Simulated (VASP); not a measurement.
# Sn3GeIr2 (P1) in VASP: single point with PBE

Aim: the single point of Sn3GeIr2 with PBE.

All numbers are computed with VASP 6.6.1; they aren't measurements. Logs are shortened: lines on timing, memory, paths and dates and some standing lists are left out, and cuts for length are marked.

## 1. The cell of the first run

The typed cell holds 6 atoms: a = 4.417 Å, b = 4.476 Å, c = 6.296 Å, α = 90.85°, β = 90.42°, γ = 88.64°.

## 2. Single point, PBE

The input, INCAR:

```
SYSTEM = Sn3GeIr2
ALGO     = Normal         ! electronic algorithm
EDIFF    = 1E-6           ! SCF threshold, eV
ENCUT    = 410            ! plane-wave cutoff, eV
GGA      = PE             ! functional
GGA_COMPAT= .False.      
ISIF     = 2              ! what is computed and relaxed
ISMEAR   = -1             ! smearing method
LASPH    = .True.         ! aspherical terms in the spheres
LCHARG   = .False.        ! write CHGCAR
LREAL    = .False.        ! projectors in reciprocal space
LWAVE    = .False.        ! write WAVECAR
NBANDS   = 46             ! bands
NELM     = 120            ! most SCF steps
PREC     = Accurate       ! precision mode
SIGMA    = 0.1135         ! smearing width, eV
```

The input, KPOINTS:

```
Automatic mesh
0
Gamma
  4 4 3
  0.5 0.5 0
```

The input, POSCAR:

```
Sn3GeIr2
1.0
   -3.0859430000     -0.0158770000      3.1607000000
    3.1269830000     -0.0328860000      3.2017400000
   -0.0170090000      6.2958780000     -0.0487630000
Ir Sn Ge
2 3 1
Direct
    0.0084350000      0.9976570000      0.9967340000
    0.4878220000      0.5001160000      0.4902860000
    0.9888350000      0.5092610000      0.2486440000
    0.4921990000      0.9926300000      0.7436540000
    0.4948700000      0.0006190000      0.2516370000
    0.9958920000      0.4896680000      0.7606500000
```

Potentials or basis: VASP PAW PBE potentials, release 64 (Ir, Sn_d, Ge_d).

Command:

```console
$ cat potpaw_PBE.64/Ir/POTCAR potpaw_PBE.64/Sn_d/POTCAR potpaw_PBE.64/Ge_d/POTCAR > POTCAR
$ mpirun -np 1 vasp_std > vasp.out
```

OUTCAR:

```text
SYSTEM = Sn3GeIr2
   EDIFF = 1E-6
   ENCUT = 410
   GGA = PE
   ISIF = 2
   ISMEAR = -1
   LASPH = .True.
   LREAL = .False.
   NELM = 120
   PREC = Accurate

 ion  position               nearest neighbor table
   1  0.008  0.998  0.997-   5 2.67   6 2.67   4 2.67   6 2.70   3 2.72   3 2.77   4 2.77   5 2.79

   2  0.488  0.500  0.490-   3 2.67   5 2.67   3 2.70   4 2.70   5 2.72   6 2.77   4 2.79   6 2.81

   3  0.989  0.509  0.249-   2 2.67   2 2.70   1 2.72   1 2.77   5 3.06   6 3.07   5 3.15   5 3.17
                             5 3.19   6 3.23
   4  0.492  0.993  0.744-   1 2.67   2 2.70   1 2.77   2 2.79   6 3.09   5 3.10   6 3.13   6 3.18
                             6 3.18   5 3.20
   5  0.495  0.001  0.252-   1 2.67   2 2.67   2 2.72   1 2.79   3 3.06   4 3.10   3 3.15   3 3.17
                             3 3.19   4 3.20
   6  0.996  0.490  0.761-   1 2.67   1 2.70   2 2.77   2 2.81   3 3.07   4 3.09   4 3.13   4 3.18
                             4 3.18   3 3.23

  LATTYP: Found a triclinic cell.
 ALAT       =     4.4173884557
 B/A-ratio  =     1.7351681997
 C/A-ratio  =     1.0131587962
 COS(alpha) =     0.0015802884
 COS(beta)  =     0.0238021368
 COS(gamma) =     0.5703589991

  Lattice vectors:

 A1 = (   3.0859430000,   0.0158770000,  -3.1607000000)
 A2 = (   3.1029520000,  -6.2800010000,  -3.1119370000)
 A3 = (  -3.1269830000,   0.0328860000,  -3.2017400000)

Analysis of symmetry for initial positions (statically):
=====================================================================
 Subroutine PRICEL returns:
 Original cell was already a primitive cell.

 Routine SETGRP: Setting up the symmetry group for a
 triclinic supercell.

 Subroutine GETGRP returns: Found  1 space group operations
 (whereof  1 operations were pure point group operations)
 out of a pool of  2 trial point group operations.

The static configuration has the point symmetry C_1 .

Analysis of symmetry for dynamics (positions and initial velocities):
=====================================================================
 Subroutine PRICEL returns:
 Original cell was already a primitive cell.

 Routine SETGRP: Setting up the symmetry group for a
 triclinic supercell.

 Subroutine GETGRP returns: Found  1 space group operations
 (whereof  1 operations were pure point group operations)
 out of a pool of  2 trial point group operations.

The dynamic configuration has the point symmetry C_1 .

 Subroutine INISYM returns: Found  1 space group operations
 (whereof  1 operations are pure point group operations),
 and found     1 'primitive' translations

----------------------------------------------------------------------------------------

                                     Primitive cell

  volume of cell :     124.4225

  direct lattice vectors                    reciprocal lattice vectors
    -3.085943000 -0.015877000  3.160700000    -0.161997759  0.000787821  0.158223387
     3.126983000 -0.032886000  3.201740000     0.159927768  0.001641506  0.156153395
    -0.017009000  6.295878000 -0.048763000     0.000426842  0.158844643  0.001214664

  length of vectors
     4.417388456  4.475515970  6.296089813     0.226447642  0.223525095  0.158849860

  position of ions in fractional coordinates (direct lattice)
     0.008435000  0.997657000  0.996734000
     0.487822000  0.500116000  0.490286000
     0.988835000  0.509261000  0.248644000
     0.492199000  0.992630000  0.743654000
     0.494870000  0.000619000  0.251637000
     0.995892000  0.489668000  0.760650000

  ion indices of the primitive-cell ions
   primitive index   ion index
                 1           1
                 2           2
                 3           3
                 4           4
                 5           5
                 6           6

----------------------------------------------------------------------------------------

 KPOINTS: Automatic mesh

Automatic generation of k-mesh.
 Grid dimensions read from file:
 generate k-points for:    4    4    3

 Generating k-lattice:

  Cartesian coordinates                     Fractional coordinates (reciprocal lattice)
    -0.040499440  0.000196955  0.039555847     0.250000000 -0.000000000  0.000000000
     0.039981942  0.000410376  0.039038349    -0.000000000  0.250000000  0.000000000
     0.000142281  0.052948214  0.000404888    -0.000000000  0.000000000  0.333333333

  Length of vectors
     0.056611911  0.055881274  0.052949953

  Shift w.r.t. Gamma in fractional coordinates (k-lattice)
     0.500000000  0.500000000  0.000000000

 Subroutine IBZKPT returns following result:
 ===========================================

 Found     24 irreducible k-points:

 Following reciprocal coordinates:
            Coordinates               Weight
  0.125000  0.125000 -0.000000      2.000000
  0.375000  0.125000  0.000000      2.000000
 -0.375000  0.125000  0.000000      2.000000
 -0.125000  0.125000  0.000000      2.000000
  0.125000  0.375000 -0.000000      2.000000
  0.375000  0.375000  0.000000      2.000000
[... 16 lines left out ...]
 -0.375000 -0.125000  0.333333      2.000000
 -0.125000 -0.125000  0.333333      2.000000
   k-points           NKPTS =     24   k-points in BZ     NKDIM =     24   number of bands    NBANDS=     46
   number of dos      NEDOS =    301   number of ions     NIONS =      6
   total plane-waves  NPLWV =  37800
   dimension x,y,z NGX =    30 NGY =   30 NGZ =   42
   dimension x,y,z NGXF=    60 NGYF=   60 NGZF=   84
   ions per type =               2   3   1
   NGX,Y,Z   is equivalent  to a cutoff of  11.29, 11.14, 11.09 a.u.
   NGXF,Y,Z  is equivalent  to a cutoff of  22.58, 22.29, 22.18 a.u.
 SYSTEM =  Sn3GeIr2
   PREC   = accura    normal or accurate (medium, high low for compatibility)
   ISTART =      0    job   : 0-new  1-cont  2-samecut
   ICHARG =      2    charge: 1-file 2-atom 10-const
   ISPIN  =      1    spin polarized calculation?
   LNONCOLLINEAR =      F non collinear calculations
   LSORBIT =      F    spin-orbit coupling
   LASPH  =      T    aspherical Exc in radial PAW
   ENCUT  =  410.0 eV  30.13 Ry    5.49 a.u.   7.29  7.39 10.39*2*pi/ulx,y,z
   NELM   =    120;   NELMIN=  2; NELMDL= -5     # of ELM steps
   EDIFF  = 0.1E-05   stopping-criterion for ELM
   LREAL  =      F    real-space projection
   EDIFFG = 0.1E-04   stopping-criterion for IOM
   NSW    =      0    number of steps for IOM
   IBRION =     -1    ionic relax: 0-MD 1-quasi-New 2-CG
   NFREE  =      0    steps in history (QN), initial steepest desc. (CG)
   ISIF   =      2    stress and relaxation
   ISYM   =      2    0-nonsym 1-usesym 2-fastsym
   POTIM  = 0.5000    time-step for ionic-motion
   TEBEG  =    0.0;   TEEND  =   0.0 temperature during run
   PSTRESS=    0.0 pullay stress
   NELECT =      74.0000    total number of electrons
   NUPDOWN=      -1.0000    fix difference up-down
   EMIN   =  10.00;   EMAX   =-10.00  energy-range for DOS
   EFERMI =   0.00;   METHOD = LEGACY
   ISMEAR =    -1;   SIGMA  =   0.11  broadening in eV -4-tet -1-fermi 0-gaus
   EFERMI_NEDOS =   21; number of points for ismear=-14 and -15
   IALGO  =     38    algorithm
   IMIX   =      4    mixing-type and parameters
     AMIX     =   0.40;   BMIX     =  1.00
     AMIX_MAG =   1.60;   BMIX_MAG =  1.00
  volume/ion in A,a.u.               =      20.74       139.94
  Fermi-wavevector in a.u.,A,eV,Ry     =   1.376742  2.601665 25.788724  1.895418
  Thomas-Fermi vector in A             =   2.501959
   LORBIT       =      0    0 simple, 1 ext, 2 COOP (PROOUT), +10 PAW based schemes
   GGA     = PE    functional components
   LHFCALC =     F    Hartree Fock is set to
   AEXX    =    0.0000 exact exchange contribution
   IVDW    =     0    specifies the selected vdW correction
   LEPSILON=     F    determine dielectric tensor
   LRPA    =     F    only Hartree local field effects (RPA)
 non-spin polarized calculation
  energy-cutoff  :      410.00
  volume of cell :      124.42
 maximum number of plane-waves:      2359
 NGX is ok and might be reduce to    30
   NGX = 15   NGY = 15   NGZ = 21

 number of electron      74.0000020 magnetization

 Free energy of the ion-electron system (eV)
  ---------------------------------------------------
  ext. energy  EPLUGINS =         0.00000000
  ---------------------------------------------------
  free energy    TOTEN  =       -35.08414480 eV

  energy without entropy =      -34.96794832  energy(sigma->0) =      -35.02604656

 E-fermi :   8.2559     XC(G=0): -11.3123

 val. band max:        8.2515922427   @ k =   0.1250   0.3750   0.3333
 cond. band min:       8.4865473771   @ k =   0.1250   0.3750   0.3333
 fundamental gap:      0.2349551344
 Fermi energy:         8.2558871307

 k-point     1 :       0.1250    0.1250   -0.0000
  band No.  band energies     occupation
      1     -16.2506      2.00000
      2     -16.2477      2.00000
      3     -16.2349      2.00000
      4     -16.2275      2.00000
      5     -16.2247      2.00000
      6     -13.2016      2.00000
[... 38 lines left out ...]
     45      13.2181      0.00000
     46      13.9356      0.00000

 k-point     2 :       0.3750    0.1250    0.0000
  band No.  band energies     occupation
      1     -16.2493      2.00000
      2     -16.2481      2.00000
      3     -16.2341      2.00000
      4     -16.2274      2.00000
      5     -16.2243      2.00000
      6     -13.1660      2.00000
[... 38 lines left out ...]
     45      13.8153      0.00000
     46      14.2780      0.00000

 k-point     3 :      -0.3750    0.1250    0.0000
  band No.  band energies     occupation
      1     -16.2491      2.00000
      2     -16.2481      2.00000
      3     -16.2340      2.00000
      4     -16.2274      2.00000
      5     -16.2244      2.00000
      6     -13.1552      2.00000
[... 1018 lines left out ...]
     45      13.3894      0.00000
     46      14.0637      0.00000

 k-point    24 :      -0.1250   -0.1250    0.3333
  band No.  band energies     occupation
      1     -16.2502      2.00000
      2     -16.2476      2.00000
      3     -16.2349      2.00000
      4     -16.2274      2.00000
      5     -16.2244      2.00000
      6     -13.1938      2.00000
[... 38 lines left out ...]
     45      13.2953      0.00000
     46      13.7907      0.00000

------------------------ aborting loop because EDIFF is reached ----------------------------------------

  FORCE on cell =-STRESS in cart. coord.  units (eV):
  Direction    XX          YY          ZZ          XY          YZ          ZX
  --------------------------------------------------------------------------------------
  -------------------------------------------------------------------------------------
  Total        2.9710218      3.0052682      1.6940179      0.2140288      0.5590560     -0.4834921
  in kB       38.2575909     38.6985783     21.8137223      2.7560297      7.1989158     -6.2258857
  external PRESSURE =      32.9232972 kB  Pullay stress =       0.0000000 kB

 VOLUME and BASIS-vectors are now :
 -----------------------------------------------------------------------------
  energy-cutoff  :      410.00
  volume of cell :      124.42
      direct lattice vectors                 reciprocal lattice vectors
    -3.085943000 -0.015877000  3.160700000    -0.161997759  0.000787821  0.158223387
     3.126983000 -0.032886000  3.201740000     0.159927768  0.001641506  0.156153395
    -0.017009000  6.295878000 -0.048763000     0.000426842  0.158844643  0.001214664

 POSITION                                       TOTAL-FORCE (eV/Angst)
 -----------------------------------------------------------------------------------
      3.07667      6.24237      3.17230         0.566134     -0.425115     -0.430454
      0.05012      3.06259      3.11919        -0.190060      1.073091      0.021297
     -1.46327      1.53298      4.74381        -0.217316     -0.102274     -0.170076
      1.57239      4.64150      4.69757        -0.032532      0.049192      0.365610
     -1.52949      1.57640      1.55385        -0.162079     -0.295868      0.141428
     -1.55502      4.75704      4.67841         0.035853     -0.299026      0.072195
 -----------------------------------------------------------------------------------
    total drift:                               -0.000046      0.001287      0.000224

  FREE ENERGIE OF THE ION-ELECTRON SYSTEM (eV)
  ---------------------------------------------------
  free  energy   TOTEN  =       -35.0841448037 eV

  energy  without entropy=      -34.9679483166  energy(sigma->0) =      -35.02604656
```

Wall time 2.1 min (1 thread of Intel Xeon 8481C, shared host); peak memory 0.24 GiB.

What came out:

| Item | Value |
| --- | --- |
| Free energy | -35.0841 eV |
| Pressure | 3.3 GPa |
| Largest force | 1.090 eV/Å |
| Band gap on the k mesh | zero (bands 37 and 38 overlap by 2.82 eV) |

Forces in eV/Å, atoms in the order of the input:
```
Ir   0.566 -0.425 -0.430
Ir  -0.190  1.073  0.021
Sn  -0.217 -0.102 -0.170
Sn  -0.033  0.049  0.366
Sn  -0.162 -0.296  0.141
Ge   0.036 -0.299  0.072
```

Caveat: the cell stands under pressure; spin-orbit coupling is left out, which moves the levels of the heavy elements; forces of over 1 eV/Å act on the atoms, so gaps and moduli don't describe the material at rest.

The gap in the log of VASP goes by the Fermi energy; the results here count the filled bands.